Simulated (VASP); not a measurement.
AgSb2: relaxation of cell and atoms with PBE

Crystal: AgSb2.

```
Ag Sb
1.0
     4.48684    0.00000    0.00000
     0.00000    4.48684    0.00000
     0.00000    0.00000    3.80036
Ag Sb
1 2
Direct
  0.00000 0.00000 0.50000
  0.00000 0.50000 0.00000
  0.50000 0.00000 0.00000
```

```
Program                : VASP 6.6.1
Task                   : relaxation of cell and atoms
Functional             : PBE
Potentials or basis    : VASP PAW PBE potentials, release 64 (Ag, Sb)
Cutoff                 : 500 eV
k mesh                 : 4 × 4 × 4
Occupations            : gaussian, width 0.1 eV
Spin                   : no spin polarisation
Dipole correction      : no
Further INCAR settings : ALGO = Normal; EDIFF = 1e-07; IBRION = 2; EDIFFG = -0.04; NSW = 90; ISIF = 3
```

The relaxed volume is 27.18 Å³/atom, the relaxed cell is a = 4.526 Å, b = 4.526 Å, c = 3.981 Å, α = 90.00°, β = 90.00°, γ = 90.00° and the space group after relaxing (to 0.1 Å) is P4/mmm (No. 123). The energy gained by relaxing is 26.9 meV/atom. The ionic steps are 5, the pressure after relaxing is 0.1 GPa and the band gap on the k mesh is zero (an odd number of electrons rules out a gap without spin polarisation).

Stress tensor (GPa, compression positive):
```
0.00 0.00 0.00
0.00 0.00 0.00
0.00 0.00 0.17
```

The path:
```tsv
step	energy change (eV)	largest force (eV/Å)	pressure (GPa)	volume (Å³)
1	0.0000	0.0000	4.39	76.51
2	-0.0570	0.0000	-1.98	84.49
3	-0.0727	0.0000	-0.22	81.77
4	-0.0791	0.0000	-0.07	81.64
5	-0.0806	0.0000	0.06	81.55
```

Final structure:
```
CELL_PARAMETERS angstrom
4.52611 0.00000 0.00000
0.00000 4.52611 0.00000
0.00000 0.00000 3.98074
ATOMIC_POSITIONS crystal
Ag 0.00000 0.00000 0.50000
Sb 0.00000 0.50000 0.00000
Sb 0.50000 0.00000 0.00000
```

Levels at points of the mesh, in eV from the Fermi level:
| k point | band 7 | band 8 | band 9 | band 10 | band 11 | band 12 | band 13 | band 14 |
| --- | --- | --- | --- | --- | --- | --- | --- | --- |
| (0.00, 0.00, 0.00) | -3.53 | -3.14 | -3.14 | -1.08 | 1.02 | 2.82 | 3.16 | 3.16 |
| (0.50, 0.00, 0.00) | -4.35 | -1.52 | -0.80 | -0.23 | -0.19 | 0.35 | 1.76 | 4.40 |
| (0.50, 0.50, 0.00) | -4.50 | -3.99 | -3.25 | 2.06 | 2.06 | 5.09 | 5.41 | 5.54 |
| (0.00, 0.00, 0.50) | -4.33 | -4.13 | -1.09 | -1.09 | 1.10 | 2.87 | 3.57 | 3.57 |
| (0.50, 0.00, 0.50) | -3.83 | -3.23 | -3.09 | -0.47 | -0.09 | 0.54 | 0.92 | 4.53 |
| (0.50, 0.50, 0.50) | -3.80 | -3.72 | -3.72 | -2.67 | -2.67 | -0.78 | 3.17 | 5.27 |

Run time: 110 s on 1 thread of Intel(R) Xeon(R) Processor (Emerald Rapids), with other jobs on the host, peak memory 0.2 GiB.

Caveat: the k points lie up to 0.39 Å⁻¹ apart in the final cell, too coarse for converged energies and pressures of a metal; spin-orbit coupling is left out, which moves the levels of the heavy elements; an odd number of electrons without spin polarisation forces a metal; a magnetic or distorted state may lie lower.
